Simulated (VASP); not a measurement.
Set up this calculation in VASP 6.6.1, as the native input.

```yaml
Task: single point
Functional: PBE
Potentials_or_basis: VASP PAW PBE potentials, release 64 (In_d, Sb)
Cutoff: 500 eV
k_mesh: 12 × 12 × 12
Occupations: gaussian, width 0.1 eV
Spin: no spin polarisation
Dipole_correction: no
Further_INCAR_settings: ALGO = Normal; EDIFF = 1e-06; NBANDS = 16
```

The structure of InSb lies in POSCAR:

```
InSb
1.0
    0.0000000000      3.3174237972      3.3174237972
    3.3174237972      0.0000000000      3.3174237972
    3.3174237972      3.3174237972      0.0000000000
In Sb
1 1
Direct
    0.0000000000      0.0000000000      0.0000000000
    0.2500000000      0.2500000000      0.2500000000
```

The input as run:

INCAR

```
ALGO     = Normal         # electronic algorithm
EDIFF    = 1E-6           # SCF threshold, eV
ENCUT    = 500            # plane-wave cutoff, eV
GGA      = PE             # functional
GGA_COMPAT= False        
ISIF     = 2              # what is computed and relaxed
ISMEAR   = 0              # smearing method
LASPH    = True           # aspherical terms in the spheres
LCHARG   = True           # write CHGCAR
LELF     = True           # ELF
LREAL    = False          # projectors in reciprocal space
LVHAR    = True         
LWAVE    = False          # write WAVECAR
NBANDS   = 16             # bands
NELM     = 120            # most SCF steps
PREC     = Accurate       # precision mode
SIGMA    = 0.1            # smearing width, eV
```

KPOINTS

```
k-points
0
Gamma
  12 12 12
```

Potentials or basis: VASP PAW PBE potentials, release 64 (In_d, Sb).

The run is started by

```console
$ cat potpaw_PBE.64/In_d/POTCAR potpaw_PBE.64/Sb/POTCAR > POTCAR
$ mpirun -np 1 vasp_std > vasp.out
```

It gave:

```
Pressure               : 0.0 GPa
Band gap on the k mesh : zero (filled and empty bands touch)
```

Caveat: semilocal functionals underestimate gaps, and a narrow one can read as zero; spin-orbit coupling is left out, which moves the levels of the heavy elements.

Wall time 2.2 min on 1 thread of Intel Xeon 8481C, with other jobs on the host, peak memory 0.25 GiB.
